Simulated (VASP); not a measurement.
# RbMg2 (P1) in VASP: single point with PBE

Aim: the single point of RbMg2 with PBE.

All numbers are computed with VASP 6.6.1; they aren't measurements. Logs are shortened: lines on timing, memory, paths and dates and some standing lists are left out, and cuts for length are marked.

## Step 1: The cell of the first run

The typed cell holds 6 atoms: a = 13.760 Å, b = 13.760 Å, c = 4.832 Å, α = 90.00°, β = 90.00°, γ = 163.94°.

## Step 2: Single point, PBE (atoms moved at random)

INCAR

```
SYSTEM = RbMg2
PREC     = Accurate       ! precision mode
ENCUT    = 520            ! plane-wave cutoff, eV
EDIFF    = 1E-7           ! SCF threshold, eV
ISMEAR   = -1             ! smearing method
SIGMA    = 0.05           ! smearing width, eV
LREAL    = .FALSE.        ! projectors in reciprocal space
LASPH    = .TRUE.         ! aspherical terms in the spheres
NELM     = 80             ! most SCF steps
ALGO     = Fast           ! electronic algorithm
ISIF     = 2              ! what is computed and relaxed
LWAVE    = .FALSE.        ! write WAVECAR
LCHARG   = .TRUE.         ! write CHGCAR
GGA      = PE             ! functional
LELF     = .TRUE.         ! ELF
LVHAR    = .TRUE.       
NBANDS   = 22             ! bands
```

KPOINTS

```
Automatic mesh
0
G
  7 7 6
  0 0 0
```

POSCAR

```
RbMg2
1.0
    1.9225030000    -13.6251890000      0.0000000000
    1.9225030000     13.6251890000      0.0000000000
    0.0000000000      0.0000000000      4.8323470000
Rb Mg
2 4
Direct
    0.6665550000      0.3220410000      0.2435870000
    0.3216370000      0.6678660000      0.7304800000
    0.4516550000      0.5500300000      0.2515160000
    0.0348490000      0.9496620000      0.2517940000
    0.9387290000      0.0283870000      0.7542330000
    0.5520540000      0.4594590000      0.7437390000
```

Potentials or basis: VASP PAW PBE potentials, release 64 (Rb_sv, Mg).

On the command line:

```bash
> cat potpaw_PBE.64/Rb_sv/POTCAR potpaw_PBE.64/Mg/POTCAR > POTCAR
> mpirun -np 1 vasp_std > vasp.out
```

OUTCAR:

```text
SYSTEM = RbMg2
   PREC = Accurate
   ENCUT = 520
   EDIFF = 1E-7
   ISMEAR = -1
   LREAL = .FALSE.
   LASPH = .TRUE.
   NELM = 80
   ISIF = 2
   GGA = PE

 ion  position               nearest neighbor table
   1  0.667  0.322  0.244-   4 4.02   4 4.03   6 4.20   6 4.20   2 5.19   2 5.20   2 5.25   2 5.25

   2  0.322  0.668  0.730-   5 3.97   5 4.01   3 4.09   3 4.21   1 5.19   1 5.20   1 5.25   1 5.25

   3  0.452  0.550  0.252-   5 3.04   5 3.06   5 3.12   4 3.13   5 3.14   4 3.17   6 3.53   6 3.58
                             2 4.09   2 4.21
   4  0.035  0.950  0.252-   6 3.03   6 3.09   6 3.09   3 3.13   6 3.15   3 3.17   5 3.38   5 3.40
                             1 4.02   1 4.03
   5  0.939  0.028  0.754-   3 3.04   3 3.06   6 3.09   3 3.12   3 3.14   6 3.19   4 3.38   4 3.40
                             2 3.97   2 4.01
   6  0.552  0.459  0.744-   4 3.03   4 3.09   5 3.09   4 3.09   4 3.15   5 3.19   3 3.53   3 3.58
                             1 4.20   1 4.20

  LATTYP: Found a base centered orthorhombic cell.
 ALAT       =     3.8450060000
 B/A-ratio  =     7.0872133880
 C/A-ratio  =     1.2567852950

  Lattice vectors:

 A1 = (   1.9225030000, -13.6251890000,   0.0000000000)
 A2 = (   1.9225030000,  13.6251890000,   0.0000000000)
 A3 = (   0.0000000000,   0.0000000000,   4.8323470000)

Analysis of symmetry for initial positions (statically):
=====================================================================
 Subroutine PRICEL returns:
 Original cell was already a primitive cell.

 Routine SETGRP: Setting up the symmetry group for a
 base centered orthorhombic supercell.

 Subroutine GETGRP returns: Found  1 space group operations
 (whereof  1 operations were pure point group operations)
 out of a pool of  8 trial point group operations.

The static configuration has the point symmetry C_1 .

Analysis of symmetry for dynamics (positions and initial velocities):
=====================================================================
 Subroutine PRICEL returns:
 Original cell was already a primitive cell.

 Routine SETGRP: Setting up the symmetry group for a
 base centered orthorhombic supercell.

 Subroutine GETGRP returns: Found  1 space group operations
 (whereof  1 operations were pure point group operations)
 out of a pool of  8 trial point group operations.

The dynamic configuration has the point symmetry C_1 .

 Subroutine INISYM returns: Found  1 space group operations
 (whereof  1 operations are pure point group operations),
 and found     1 'primitive' translations

----------------------------------------------------------------------------------------

                                     Primitive cell

  volume of cell :     253.1615

  direct lattice vectors                    reciprocal lattice vectors
     1.922503000-13.625189000  0.000000000     0.260077618 -0.036696739  0.000000000
     1.922503000 13.625189000  0.000000000     0.260077618  0.036696739  0.000000000
     0.000000000  0.000000000  4.832347000     0.000000000  0.000000000  0.206938782

  length of vectors
    13.760152364 13.760152364  4.832347000     0.262653798  0.262653798  0.206938782

  position of ions in fractional coordinates (direct lattice)
     0.666555000  0.322041000  0.243587000
     0.321637000  0.667866000  0.730480000
     0.451655000  0.550030000  0.251516000
     0.034849000  0.949662000  0.251794000
     0.938729000  0.028387000  0.754233000
     0.552054000  0.459459000  0.743739000

  ion indices of the primitive-cell ions
   primitive index   ion index
                 1           1
                 2           2
                 3           3
                 4           4
                 5           5
                 6           6

----------------------------------------------------------------------------------------

 KPOINTS: Automatic mesh

Automatic generation of k-mesh.
 Grid dimensions read from file:
 generate k-points for:    7    7    6

 Generating k-lattice:

  Cartesian coordinates                     Fractional coordinates (reciprocal lattice)
     0.037153945 -0.005242391  0.000000000     0.142857143  0.000000000  0.000000000
     0.037153945  0.005242391  0.000000000     0.000000000  0.142857143  0.000000000
     0.000000000  0.000000000  0.034489797     0.000000000  0.000000000  0.166666667

  Length of vectors
     0.037521971  0.037521971  0.034489797

  Shift w.r.t. Gamma in fractional coordinates (k-lattice)
     0.000000000  0.000000000  0.000000000

 Subroutine IBZKPT returns following result:
 ===========================================

 Found    148 irreducible k-points:

 Following reciprocal coordinates:
            Coordinates               Weight
  0.000000  0.000000  0.000000      1.000000
  0.142857  0.000000  0.000000      2.000000
  0.000000  0.142857  0.000000      2.000000
  0.285714  0.000000  0.000000      2.000000
  0.000000  0.285714  0.000000      2.000000
  0.428571  0.000000  0.000000      2.000000
[... 16 lines left out ...]
 -0.285714  0.285714  0.000000      2.000000
  0.428571  0.428571  0.000000      2.000000
 [... further k-points ...]
   k-points           NKPTS =    148   k-points in BZ     NKDIM =    148   number of bands    NBANDS=     22
   number of dos      NEDOS =    301   number of ions     NIONS =      6
   total plane-waves  NPLWV = 419904
   dimension x,y,z NGX =   108 NGY =  108 NGZ =   36
   dimension x,y,z NGXF=   216 NGYF=  216 NGZF=   72
   ions per type =               2   4
   NGX,Y,Z   is equivalent  to a cutoff of  13.05, 13.05, 12.38 a.u.
   NGXF,Y,Z  is equivalent  to a cutoff of  26.10, 26.10, 24.77 a.u.
 SYSTEM =  RbMg2
   PREC   = accura    normal or accurate (medium, high low for compatibility)
   ISTART =      0    job   : 0-new  1-cont  2-samecut
   ICHARG =      2    charge: 1-file 2-atom 10-const
   ISPIN  =      1    spin polarized calculation?
   LNONCOLLINEAR =      F non collinear calculations
   LSORBIT =      F    spin-orbit coupling
   LASPH  =      T    aspherical Exc in radial PAW
   ENCUT  =  520.0 eV  38.22 Ry    6.18 a.u.  25.58 25.58  8.98*2*pi/ulx,y,z
   NELM   =     80;   NELMIN=  2; NELMDL= -5     # of ELM steps
   EDIFF  = 0.1E-06   stopping-criterion for ELM
   LREAL  =      F    real-space projection
   EDIFFG = 0.1E-05   stopping-criterion for IOM
   NSW    =      0    number of steps for IOM
   IBRION =     -1    ionic relax: 0-MD 1-quasi-New 2-CG
   NFREE  =      0    steps in history (QN), initial steepest desc. (CG)
   ISIF   =      2    stress and relaxation
   ISYM   =      2    0-nonsym 1-usesym 2-fastsym
   POTIM  = 0.5000    time-step for ionic-motion
   TEBEG  =    0.0;   TEEND  =   0.0 temperature during run
   PSTRESS=    0.0 pullay stress
   NELECT =      26.0000    total number of electrons
   NUPDOWN=      -1.0000    fix difference up-down
   EMIN   =  10.00;   EMAX   =-10.00  energy-range for DOS
   EFERMI =   0.00;   METHOD = LEGACY
   ISMEAR =    -1;   SIGMA  =   0.05  broadening in eV -4-tet -1-fermi 0-gaus
   EFERMI_NEDOS =   21; number of points for ismear=-14 and -15
   IALGO  =     68    algorithm
   IMIX   =      4    mixing-type and parameters
     AMIX     =   0.40;   BMIX     =  1.00
     AMIX_MAG =   1.60;   BMIX_MAG =  1.00
  volume/ion in A,a.u.               =      42.19       284.74
  Fermi-wavevector in a.u.,A,eV,Ry     =   0.766655  1.448768  7.996962  0.587760
  Thomas-Fermi vector in A             =   1.867041
   LORBIT       =      0    0 simple, 1 ext, 2 COOP (PROOUT), +10 PAW based schemes
   GGA     = PE    functional components
   LHFCALC =     F    Hartree Fock is set to
   AEXX    =    0.0000 exact exchange contribution
   IVDW    =     0    specifies the selected vdW correction
   LEPSILON=     F    determine dielectric tensor
   LRPA    =     F    only Hartree local field effects (RPA)
 non-spin polarized calculation
 RMM-DIIS sequential band-by-band and
  energy-cutoff  :      520.00
  volume of cell :      253.16
 maximum number of plane-waves:      6860
 NGX is ok and might be reduce to   108
   NGX = 51   NGY = 51   NGZ = 17

 number of electron      26.0000000 magnetization

 Free energy of the ion-electron system (eV)
  ---------------------------------------------------
  ext. energy  EPLUGINS =         0.00000000
  ---------------------------------------------------
  free energy    TOTEN  =        -6.92012712 eV

  energy without entropy =       -6.88476246  energy(sigma->0) =       -6.90244479

 E-fermi :   1.0366     XC(G=0):  -6.8354

 val. band max:        1.0356794642   @ k =  -0.1429   0.1429   0.3333
 cond. band min:       1.0376787830   @ k =   0.1429  -0.1429   0.3333
 fundamental gap:      0.0019993188
 Fermi energy:         1.0365936531

 k-point     1 :       0.0000    0.0000    0.0000
  band No.  band energies     occupation
      1     -27.7798      2.00000
      2     -27.7631      2.00000
      3     -11.8504      2.00000
      4     -11.8406      2.00000
      5     -11.8220      2.00000
      6     -11.8022      2.00000
[... 14 lines left out ...]
     21       4.2051      0.00000
     22       4.6372      0.00000

 k-point     2 :       0.1429    0.0000    0.0000
  band No.  band energies     occupation
      1     -27.7719      2.00000
      2     -27.7552      2.00000
      3     -11.8343      2.00000
      4     -11.8279      2.00000
      5     -11.8100      2.00000
      6     -11.7947      2.00000
[... 14 lines left out ...]
     21       4.2971      0.00000
     22       4.4943      0.00000

 k-point     3 :       0.0000    0.1429    0.0000
  band No.  band energies     occupation
      1     -27.7719      2.00000
      2     -27.7552      2.00000
      3     -11.8343      2.00000
      4     -11.8279      2.00000
      5     -11.8100      2.00000
      6     -11.7947      2.00000
[... 14 lines left out ...]
     21       4.2980      0.00000
     22       4.4950      0.00000

 k-point     4 :       0.2857    0.0000    0.0000
  band No.  band energies     occupation
      1     -27.7541      2.00000
      2     -27.7374      2.00000
      3     -12.0292      2.00000
      4     -12.0137      2.00000
      5     -11.7997      2.00000
      6     -11.7945      2.00000
[... 14 lines left out ...]
     21       3.9864      0.00000
     22       4.5652      0.00000

 k-point     5 :       0.0000    0.2857    0.0000
  band No.  band energies     occupation
      1     -27.7541      2.00000
      2     -27.7374      2.00000
      3     -12.0292      2.00000
      4     -12.0137      2.00000
      5     -11.7997      2.00000
      6     -11.7945      2.00000
[... 14 lines left out ...]
     21       3.9868      0.00000
     22       4.5683      0.00000

 k-point     6 :       0.4286    0.0000    0.0000
  band No.  band energies     occupation
      1     -27.7398      2.00000
      2     -27.7231      2.00000
      3     -12.2111      2.00000
      4     -12.1959      2.00000
      5     -11.7764      2.00000
      6     -11.7609      2.00000
[... 14 lines left out ...]
     21       4.1457      0.00000
     22       4.2976      0.00000

 k-point     7 :       0.0000    0.4286    0.0000
  band No.  band energies     occupation
      1     -27.7398      2.00000
      2     -27.7231      2.00000
      3     -12.2111      2.00000
      4     -12.1959      2.00000
      5     -11.7764      2.00000
      6     -11.7609      2.00000
[... 324 lines left out ...]
      6     -11.7944      2.00000
[... 14 lines left out ...]
     21       4.0494      0.00000
     22       5.4465      0.00000

 k-point    21 :      -0.4286    0.2857    0.0000
  band No.  band energies     occupation
      1     -27.7719      2.00000
      2     -27.7552      2.00000
      3     -11.8342      2.00000
      4     -11.8279      2.00000
      5     -11.8100      2.00000
      6     -11.7947      2.00000
[... 14 lines left out ...]
     21       4.6161      0.00000
     22       4.8422      0.00000

 k-point    22 :       0.2857   -0.4286    0.0000
  band No.  band energies     occupation
      1     -27.7719      2.00000
      2     -27.7552      2.00000
      3     -11.8342      2.00000
      4     -11.8279      2.00000
      5     -11.8100      2.00000
      6     -11.7947      2.00000
[... 14 lines left out ...]
     21       4.6150      0.00000
     22       4.8493      0.00000

 k-point    23 :      -0.2857    0.2857    0.0000
  band No.  band energies     occupation
      1     -27.7798      2.00000
      2     -27.7631      2.00000
      3     -11.8503      2.00000
      4     -11.8406      2.00000
      5     -11.8221      2.00000
      6     -11.8023      2.00000
[... 14 lines left out ...]
     21       4.3250      0.00000
     22       4.6789      0.00000

 k-point    24 :       0.4286    0.4286    0.0000
  band No.  band energies     occupation
      1     -27.7719      2.00000
      2     -27.7552      2.00000
      3     -11.8342      2.00000
      4     -11.8279      2.00000
      5     -11.8100      2.00000
      6     -11.7948      2.00000
[... 14 lines left out ...]
     21       4.6875      0.00000
     22       4.7714      0.00000

 [... further k-points ...]
[... 5 lines left out ...]
  --------------------------------------------------------------------------------------
  -------------------------------------------------------------------------------------
  Total        0.8406190     -0.4159101     -0.3594907      0.0803491     -0.0080239     -0.0278705
  in kB        5.3200058     -2.6321608     -2.2751004      0.5085033     -0.0507808     -0.1763837
  external PRESSURE =       0.1375815 kB  Pullay stress =       0.0000000 kB

 VOLUME and BASIS-vectors are now :
 -----------------------------------------------------------------------------
  energy-cutoff  :      520.00
  volume of cell :      253.16
      direct lattice vectors                 reciprocal lattice vectors
     1.922503000-13.625189000  0.000000000     0.260077618 -0.036696739  0.000000000
     1.922503000 13.625189000  0.000000000     0.260077618  0.036696739  0.000000000
     0.000000000  0.000000000  4.832347000     0.000000000  0.000000000  0.206938782

 POSITION                                       TOTAL-FORCE (eV/Angst)
 -----------------------------------------------------------------------------------
      1.90058     -4.69407      1.17710        -0.002757      0.061338     -0.003532
      1.90232      4.71744      3.52993        -0.006434     -0.032037      0.011502
      1.92574      1.34038      1.21541        -0.115425     -0.003954      0.006713
      1.89273     12.46450      1.21676         0.095739      0.072348     -0.085318
      1.85928    -12.40358      3.64472         0.160886     -0.065372     -0.021826
      1.94464     -1.26162      3.59400        -0.132008     -0.032323      0.092461
 -----------------------------------------------------------------------------------
    total drift:                                0.000023      0.000019      0.000115

  FREE ENERGIE OF THE ION-ELECTRON SYSTEM (eV)
  ---------------------------------------------------
  free  energy   TOTEN  =        -6.9201271160 eV

  energy  without entropy=       -6.8847624574  energy(sigma->0) =       -6.90244479
```

It took 62 min on 1 thread of Intel Xeon 6975P-C (Granite Rapids), shared host; peak memory 1.3 GiB.

Results:

| Property | Result |
| --- | --- |
| Free energy | -6.9201 eV |
| Pressure | 0.0 GPa |
| Largest force | 0.175 eV/Å |
| Band gap on the k mesh | zero (bands 13 and 14 overlap by 1.05 eV) |

Forces in eV/Å, atoms in the order of the input:
```
Rb  -0.003  0.061 -0.004
Rb  -0.006 -0.032  0.012
Mg  -0.115 -0.004  0.007
Mg   0.096  0.072 -0.085
Mg   0.161 -0.065 -0.022
Mg  -0.132 -0.032  0.092
```

Caveat: the cell differs from its parent crystal (atoms moved at random).
